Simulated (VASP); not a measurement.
# GaN (P6_3mc) in VASP: notebook

GaN is run at these levels: r2SCAN; tasks: single point.

Everything below comes from runs of VASP 6.6.1. Logs are shortened: lines on timing, memory, paths and dates and some standing lists are left out, and cuts for length are marked.

### 1 The cell of the first run

It takes space group P6_3mc (No. 186, hexagonal). The conventional cell has a = 3.374 Å, b = 3.374 Å, c = 4.997 Å, α = 90.00°, β = 90.00°, γ = 120.00°. Ga (site symmetry 3m) has 4 N at 1.93 to 2.03 Å within 2.6 Å. Within 2.6 Å of N (site symmetry 3m) lie 4 Ga at 1.93 to 2.03 Å.

### 2 Single point, r2SCAN (biaxial strain in the a-b plane: +6.0 %)

Input file POSCAR:

```
GaN
1.0
    3.3740827218      0.0000000000      0.0000000000
   -1.6870413609      2.9220413515      0.0000000000
    0.0000000000      0.0000000000      4.9969739428
Ga N
2 2
Direct
    0.6666666667      0.3333333333      0.4947587885
    0.3333333333      0.6666666667      0.9947587885
    0.6666666667      0.3333333333      0.8802412115
    0.3333333333      0.6666666667      0.3802412115
```

Input file INCAR.step1:

```
PREC = Accurate ; ENCUT = 520
ISMEAR = 0 ; SIGMA = 0.02
LREAL = False ; LASPH = True
NELM = 80 ; NBANDS = 26
GGA = PE ; ALGO = Normal
EDIFF = 1E-4 ; LWAVE = True
LCHARG = False
```

Input file INCAR.step2:

```
PREC = Accurate ; ENCUT = 520
EDIFF = 1E-6 ; ISMEAR = 0
SIGMA = 0.02 ; LREAL = False
LASPH = True ; NELM = 80
ALGO = Normal ; ISIF = 2
LWAVE = False ; LCHARG = False
METAGGA = R2SCAN ; LMIXTAU = True
NBANDS = 26 ; ISTART = 1
```

Input file KPOINTS:

```
Automatic mesh
0
Gamma
  12 12 6
```

Potentials or basis: VASP PAW PBE potentials, release 64 (Ga_d, N).

Started as:

```console
$ cat potpaw_PBE.64/Ga_d/POTCAR potpaw_PBE.64/N/POTCAR > POTCAR
$ cp INCAR.step1 INCAR
$ mpirun -np 1 vasp_std > vasp.out
$ cp INCAR.step2 INCAR
$ mpirun -np 1 vasp_std > vasp.out
```

OUTCAR:

```text
PREC = Accurate
   ENCUT = 520
   EDIFF = 1E-6
   ISMEAR = 0
   LREAL = False
   LASPH = True
   NELM = 80
   ISIF = 2
   METAGGA = R2SCAN
   ISTART = 1

 ion  position               nearest neighbor table
   1  0.667  0.333  0.495-   3 1.93   4 2.03   4 2.03   4 2.03
   2  0.333  0.667  0.995-   4 1.93   3 2.03   3 2.03   3 2.03
   3  0.667  0.333  0.880-   1 1.93   2 2.03   2 2.03   2 2.03
   4  0.333  0.667  0.380-   2 1.93   1 2.03   1 2.03   1 2.03

  LATTYP: Found a hexagonal cell.
 ALAT       =     3.3740827218
 C/A-ratio  =     1.4809873838

  Lattice vectors:

 A1 = (   3.3740827218,   0.0000000000,   0.0000000000)
 A2 = (  -1.6870413609,   2.9220413515,   0.0000000000)
 A3 = (   0.0000000000,   0.0000000000,   4.9969739428)

Analysis of symmetry for initial positions (statically):
=====================================================================
 Subroutine PRICEL returns:
 Original cell was already a primitive cell.

 Routine SETGRP: Setting up the symmetry group for a
 hexagonal supercell.

 Subroutine GETGRP returns: Found 12 space group operations
 (whereof  6 operations were pure point group operations)
 out of a pool of 24 trial point group operations.

The static configuration has the point symmetry C_3v.
 The point group associated with its full space group is C_6v.

Analysis of symmetry for dynamics (positions and initial velocities):
=====================================================================
 Subroutine PRICEL returns:
 Original cell was already a primitive cell.

 Routine SETGRP: Setting up the symmetry group for a
 hexagonal supercell.

 Subroutine GETGRP returns: Found 12 space group operations
 (whereof  6 operations were pure point group operations)
 out of a pool of 24 trial point group operations.

The dynamic configuration has the point symmetry C_3v.
 The point group associated with its full space group is C_6v.

 Subroutine INISYM returns: Found 12 space group operations
 (whereof  6 operations are pure point group operations),
 and found     1 'primitive' translations

----------------------------------------------------------------------------------------

                                     Primitive cell

  volume of cell :      49.2662

  direct lattice vectors                    reciprocal lattice vectors
     3.374082722  0.000000000  0.000000000     0.296376847  0.171113253  0.000000000
    -1.687041361  2.922041351  0.000000000     0.000000000  0.342226505  0.000000000
     0.000000000  0.000000000  4.996973943     0.000000000  0.000000000  0.200121116

  length of vectors
     3.374082722  3.374082722  4.996973943     0.342226505  0.342226505  0.200121116

  position of ions in fractional coordinates (direct lattice)
     0.666666667  0.333333333  0.494758789
     0.333333333  0.666666667  0.994758789
     0.666666667  0.333333333  0.880241211
     0.333333333  0.666666667  0.380241211

  ion indices of the primitive-cell ions
   primitive index   ion index
                 1           1
                 2           2
                 3           3
                 4           4

----------------------------------------------------------------------------------------

 KPOINTS: Automatic mesh

Automatic generation of k-mesh.
 Grid dimensions read from file:
 generate k-points for:   12   12    6

 Generating k-lattice:

  Cartesian coordinates                     Fractional coordinates (reciprocal lattice)
     0.024698071  0.014259438  0.000000000     0.083333333 -0.000000000  0.000000000
     0.000000000  0.028518875  0.000000000     0.000000000  0.083333333  0.000000000
     0.000000000  0.000000000  0.033353519     0.000000000  0.000000000  0.166666667

  Length of vectors
     0.028518875  0.028518875  0.033353519

  Shift w.r.t. Gamma in fractional coordinates (k-lattice)
     0.000000000  0.000000000  0.000000000

 Subroutine IBZKPT returns following result:
 ===========================================

 Found     76 irreducible k-points:

 Following reciprocal coordinates:
            Coordinates               Weight
  0.000000  0.000000  0.000000      1.000000
  0.083333  0.000000  0.000000      6.000000
  0.166667  0.000000  0.000000      6.000000
  0.250000  0.000000  0.000000      6.000000
  0.333333  0.000000  0.000000      6.000000
  0.416667  0.000000  0.000000      6.000000
[... 16 lines left out ...]
  0.250000  0.000000  0.166667     12.000000
  0.333333  0.000000  0.166667     12.000000
 [... further k-points ...]
   k-points           NKPTS =     76   k-points in BZ     NKDIM =     76   number of bands    NBANDS=     26
   number of dos      NEDOS =    301   number of ions     NIONS =      4
   total plane-waves  NPLWV =  31360
   dimension x,y,z NGX =    28 NGY =   28 NGZ =   40
   dimension x,y,z NGXF=    56 NGYF=   56 NGZF=   80
   ions per type =               2   2
   NGX,Y,Z   is equivalent  to a cutoff of  13.80, 13.80, 13.31 a.u.
   NGXF,Y,Z  is equivalent  to a cutoff of  27.59, 27.59, 26.62 a.u.
 SYSTEM =  unknown system
   PREC   = accura    normal or accurate (medium, high low for compatibility)
   ISTART =      1    job   : 0-new  1-cont  2-samecut
   ICHARG =      0    charge: 1-file 2-atom 10-const
   ISPIN  =      1    spin polarized calculation?
   LNONCOLLINEAR =      F non collinear calculations
   LSORBIT =      F    spin-orbit coupling
   LASPH  =      T    aspherical Exc in radial PAW
   ENCUT  =  520.0 eV  38.22 Ry    6.18 a.u.   6.27  6.27  9.29*2*pi/ulx,y,z
   NELM   =     80;   NELMIN=  2; NELMDL=  0     # of ELM steps
   EDIFF  = 0.1E-05   stopping-criterion for ELM
   LREAL  =      F    real-space projection
   EDIFFG = 0.1E-04   stopping-criterion for IOM
   NSW    =      0    number of steps for IOM
   IBRION =     -1    ionic relax: 0-MD 1-quasi-New 2-CG
   NFREE  =      0    steps in history (QN), initial steepest desc. (CG)
   ISIF   =      2    stress and relaxation
   ISYM   =      2    0-nonsym 1-usesym 2-fastsym
   POTIM  = 0.5000    time-step for ionic-motion
   TEBEG  =    0.0;   TEEND  =   0.0 temperature during run
   PSTRESS=    0.0 pullay stress
   NELECT =      36.0000    total number of electrons
   NUPDOWN=      -1.0000    fix difference up-down
   EMIN   =  10.00;   EMAX   =-10.00  energy-range for DOS
   EFERMI =   0.00;   METHOD = LEGACY
   ISMEAR =     0;   SIGMA  =   0.02  broadening in eV -4-tet -1-fermi 0-gaus
   EFERMI_NEDOS =   21; number of points for ismear=-14 and -15
   IALGO  =     38    algorithm
   IMIX   =      4    mixing-type and parameters
     AMIX     =   0.40;   BMIX     =  1.00
     AMIX_MAG =   1.60;   BMIX_MAG =  1.00
  volume/ion in A,a.u.               =      12.32        83.12
  Fermi-wavevector in a.u.,A,eV,Ry     =   1.474549  2.786494 29.583085  2.174295
  Thomas-Fermi vector in A             =   2.589307
   LORBIT       =      0    0 simple, 1 ext, 2 COOP (PROOUT), +10 PAW based schemes
   METAGGA = R2SCAN    functional components
   LHFCALC =     F    Hartree Fock is set to
   AEXX    =    0.0000 exact exchange contribution
   IVDW    =     0    specifies the selected vdW correction
   LEPSILON=     F    determine dielectric tensor
   LRPA    =     F    only Hartree local field effects (RPA)
 non-spin polarized calculation
 Gauss-broadening in eV      SIGMA  =   0.02
  energy-cutoff  :      520.00
  volume of cell :       49.27
 maximum number of plane-waves:      1350
 NGX is ok and might be reduce to    28

 number of electron      36.0000004 magnetization

 Free energy of the ion-electron system (eV)
  ---------------------------------------------------
  ext. energy  EPLUGINS =         0.00000000
  ---------------------------------------------------
  free energy    TOTEN  =       -43.43229625 eV

  energy without entropy =      -43.43229625  energy(sigma->0) =      -43.43229625

 E-fermi :   4.5627     XC(G=0): -12.1940

 val. band max:        4.4344212458   @ k =   0.0000   0.0000   0.0000
 cond. band min:       6.0640426344   @ k =   0.0000   0.0000   0.0000
 fundamental gap:      1.6296213886
 Fermi energy:         4.5627332317

 k-point     1 :       0.0000    0.0000    0.0000
  band No.  band energies     occupation
      1     -11.8994      2.00000
      2     -11.1035      2.00000
      3      -9.5234      2.00000
      4      -9.5190      2.00000
      5      -9.5190      2.00000
      6      -9.4534      2.00000
[... 18 lines left out ...]
     25      15.7052      0.00000
     26      16.9946      0.00000

 k-point     2 :       0.0833    0.0000    0.0000
  band No.  band energies     occupation
      1     -11.8466      2.00000
      2     -11.0937      2.00000
      3      -9.5157      2.00000
      4      -9.5128      2.00000
      5      -9.4976      2.00000
      6      -9.4474      2.00000
[... 18 lines left out ...]
     25      15.8698      0.00000
     26      16.8951      0.00000

 k-point     3 :       0.1667    0.0000    0.0000
  band No.  band energies     occupation
      1     -11.7034      2.00000
      2     -11.0695      2.00000
      3      -9.4981      2.00000
      4      -9.4973      2.00000
      5      -9.4481      2.00000
      6      -9.4179      2.00000
[... 18 lines left out ...]
     25      16.2751      0.00000
     26      16.5073      0.00000

 k-point     4 :       0.2500    0.0000    0.0000
  band No.  band energies     occupation
      1     -11.5141      2.00000
      2     -11.0425      2.00000
      3      -9.4841      2.00000
      4      -9.4790      2.00000
      5      -9.4204      2.00000
      6      -9.3828      2.00000
[... 18 lines left out ...]
     25      16.0973      0.00000
     26      16.7614      0.00000

 k-point     5 :       0.3333    0.0000    0.0000
  band No.  band energies     occupation
      1     -11.3380      2.00000
      2     -11.0234      2.00000
      3      -9.4774      2.00000
      4      -9.4679      2.00000
      5      -9.4016      2.00000
      6      -9.3558      2.00000
[... 18 lines left out ...]
     25      15.9673      0.00000
     26      17.3578      0.00000

 k-point     6 :       0.4167    0.0000    0.0000
  band No.  band energies     occupation
      1     -11.2203      2.00000
      2     -11.0161      2.00000
      3      -9.4764      2.00000
      4      -9.4653      2.00000
      5      -9.3950      2.00000
      6      -9.3445      2.00000
[... 427 lines left out ...]
 k-point    21 :       0.0833    0.0000    0.1667
  band No.  band energies     occupation
      1     -11.7640      2.00000
      2     -11.1061      2.00000
      3      -9.5157      2.00000
      4      -9.5127      2.00000
      5      -9.4785      2.00000
      6      -9.4550      2.00000
[... 18 lines left out ...]
     25      15.5584      0.00000
     26      15.8933      0.00000

 k-point    22 :       0.1667    0.0000    0.1667
  band No.  band energies     occupation
      1     -11.6288      2.00000
      2     -11.0771      2.00000
      3      -9.5009      2.00000
      4      -9.4962      2.00000
      5      -9.4510      2.00000
      6      -9.4262      2.00000
[... 18 lines left out ...]
     25      15.8109      0.00000
     26      15.9985      0.00000

 k-point    23 :       0.2500    0.0000    0.1667
  band No.  band energies     occupation
      1     -11.4521      2.00000
      2     -11.0441      2.00000
      3      -9.4847      2.00000
      4      -9.4789      2.00000
      5      -9.4316      2.00000
      6      -9.3906      2.00000
[... 18 lines left out ...]
     25      15.7603      0.00000
     26      16.5604      0.00000

 k-point    24 :       0.3333    0.0000    0.1667
  band No.  band energies     occupation
      1     -11.2905      2.00000
      2     -11.0195      2.00000
      3      -9.4757      2.00000
      4      -9.4685      2.00000
      5      -9.4126      2.00000
      6      -9.3559      2.00000
[... 18 lines left out ...]
     25      15.8964      0.00000
     26      17.1857      0.00000

 [... further k-points ...]

------------------------ aborting loop because EDIFF is reached ----------------------------------------

  FORCE on cell =-STRESS in cart. coord.  units (eV):
  Direction    XX          YY          ZZ          XY          YZ          ZX
  --------------------------------------------------------------------------------------
  -------------------------------------------------------------------------------------
  Total       -6.2387165     -6.2387165      1.8469596      0.0000000     -0.0000000      0.0000000
  in kB     -202.8881406   -202.8881406     60.0646306      0.0000000     -0.0000000      0.0000000
  external PRESSURE =    -115.2372169 kB  Pullay stress =       0.0000000 kB

 VOLUME and BASIS-vectors are now :
 -----------------------------------------------------------------------------
  energy-cutoff  :      520.00
  volume of cell :       49.27
      direct lattice vectors                 reciprocal lattice vectors
     3.374082722  0.000000000  0.000000000     0.296376847  0.171113253  0.000000000
    -1.687041361  2.922041351  0.000000000     0.000000000  0.342226505  0.000000000
     0.000000000  0.000000000  4.996973943     0.000000000  0.000000000  0.200121116

 POSITION                                       TOTAL-FORCE (eV/Angst)
 -----------------------------------------------------------------------------------
      1.68704      0.97401      2.47230         0.000000     -0.000000     -0.354669
     -0.00000      1.94803      4.97078        -0.000000      0.000000     -0.354669
      1.68704      0.97401      4.39854        -0.000000      0.000000      0.354669
     -0.00000      1.94803      1.90006        -0.000000      0.000000      0.354669
 -----------------------------------------------------------------------------------
    total drift:                                0.000000      0.000001      0.059481

  FREE ENERGIE OF THE ION-ELECTRON SYSTEM (eV)
  ---------------------------------------------------
  free  energy   TOTEN  =       -43.4322962546 eV

  energy  without entropy=      -43.4322962546  energy(sigma->0) =      -43.43229625
```

It took 3.8 min on 1 thread of Intel Xeon 6975P-C (Granite Rapids), shared host; peak memory 0.23 GiB.

Results:

- Free energy: -43.4323 eV
- Pressure: -11.5 GPa
- Largest force: 0.355 eV/Å
- Band gap on the k mesh: 1.63 eV

Forces in eV/Å, atoms in the order of the input:
```
Ga   0.000  0.000 -0.355
Ga   0.000  0.000 -0.355
N    0.000  0.000  0.355
N    0.000  0.000  0.355
```

Caveat: the cell differs from its parent crystal (biaxial strain in the a-b plane: +6.0 %); the stress differs along the axes, from -20 to 6 GPa; the PAW data sets were made with another functional, which shifts forces and pressure a little.

(Continued in part 2 of 3.)
